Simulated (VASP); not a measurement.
Set up this calculation in VASP 6.6.1, as the native input.

```
Task                   : single point
Functional             : PBE
Potentials or basis    : VASP PAW PBE potentials, release 64 (Ra_sv, S)
Cutoff                 : 500 eV
k mesh                 : 6 × 6 × 4
Occupations            : gaussian, width 0.05 eV
Spin                   : no spin polarisation
Dipole correction      : no
Further INCAR settings : ALGO = Normal; EDIFF = 1e-06; NBANDS = 15
```

The structure of RaS lies in POSCAR:

```
RaS
1.0
    4.4902616706     -0.0000000001      0.0000000000
   -2.2451308352      3.8886806764      0.0000000000
    0.0000000000      0.0000000000      4.1004499602
Ra S
1 1
Direct
    0.0000000000      0.0000000000      0.0000000000
    0.6666666667      0.3333333333      0.5000000000
```

One way to write it, as run:

INCAR

```
  PREC = Accurate
  ENCUT = 500
  EDIFF = 1E-6
  ISMEAR = 0
  SIGMA = 0.05
  LREAL = False
  LASPH = True
  NELM = 120
  ALGO = Normal
  ISIF = 2
  LWAVE = False
  LCHARG = False
  GGA = PE
  NBANDS = 15
  GGA_COMPAT = False
```

KPOINTS

```
Automatic mesh
0
Gamma
  6 6 4
```

Potentials or basis: VASP PAW PBE potentials, release 64 (Ra_sv, S).

Run with:

```console
$ cat potpaw_PBE.64/Ra_sv/POTCAR potpaw_PBE.64/S/POTCAR > POTCAR
$ mpirun -np 1 vasp_std > vasp.out
```

Results of the run:

```
Pressure               : -0.1 GPa
Band gap on the k mesh : 2.02 eV
```

Caveat: spin-orbit coupling is left out, which moves the levels of the heavy elements.

Run time: 22 s on 1 thread of AMD EPYC 9R45 96-Core Processor (Zen 5), with other jobs on the host, peak memory 0.17 GiB.
